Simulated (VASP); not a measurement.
Set up this calculation in VASP 6.6.1, as the native input.

```yaml
Task: relaxation of cell and atoms
Functional: PBE
Potentials_or_basis: VASP PAW PBE potentials, release 64 (C)
Cutoff: 600 eV
k_mesh: 12 × 12 × 4
Occupations: fermi-dirac, width 0.02 eV
Spin: no spin polarisation
Dipole_correction: no
Further_INCAR_settings: ALGO = Normal; EDIFF = 1e-06; IBRION = 2; EDIFFG = -0.005; NSW = 80; ISIF = 3
```

The structure of C lies in POSCAR:

```
C
1.0
    2.4821496060      0.0000000000      0.0000000000
   -1.2410748030      2.1496046148      0.0000000000
    0.0000000000      0.0000000000      8.1067006133
C
8
Direct
    0.0000000000      0.0000000000      0.0000000000
    0.3333333333      0.6666666667      0.2500000000
    0.0000000000      0.0000000000      0.5000000000
    0.6666666667      0.3333333333      0.7500000000
    0.0000000000      0.0000000000      0.1875000000
    0.3333333333      0.6666666667      0.4375000000
    0.0000000000      0.0000000000      0.6875000000
    0.6666666667      0.3333333333      0.9375000000
```

One way to write it, as run:

INCAR

```
PREC = Accurate ; ENCUT = 600
EDIFF = 1E-6 ; ISMEAR = -1
SIGMA = 0.02 ; LREAL = F
LASPH = T ; NELM = 80
ALGO = Normal ; ISIF = 3
LWAVE = F ; LCHARG = F
GGA = PE ; IBRION = 2
NSW = 80 ; EDIFFG = -0.005
```

KPOINTS

```
Automatic mesh
0
Gamma
  12 12 4
```

Potentials or basis: VASP PAW PBE potentials, release 64 (C).

Run with:

```console
$ cat potpaw_PBE.64/C/POTCAR > POTCAR
$ mpirun -np 1 vasp_std > vasp.out
```

It gave:

```yaml
Relaxed_volume: 5.70 Å³/atom
Relaxed_cell: a = 2.518 Å, b = 2.518 Å, c = 8.305 Å, α = 90.00°, β = 90.00°, γ = 120.00°
Space_group_after_relaxing_to_0.1_Å: P6_3/mmc (No. 194)
Energy_gained_by_relaxing: 25.0 meV/atom
Ionic_steps: 9
Pressure_after_relaxing: 0.0 GPa
Band_gap_on_the_k_mesh: 4.53 eV (least direct gap 5.29 eV)
```

Wall time 3.2 min on 1 thread of Intel(R) Xeon(R) Platinum 8259CL CPU @ 2.50GHz (Skylake/Cascade Lake), with other jobs on the host, peak memory 0.19 GiB.
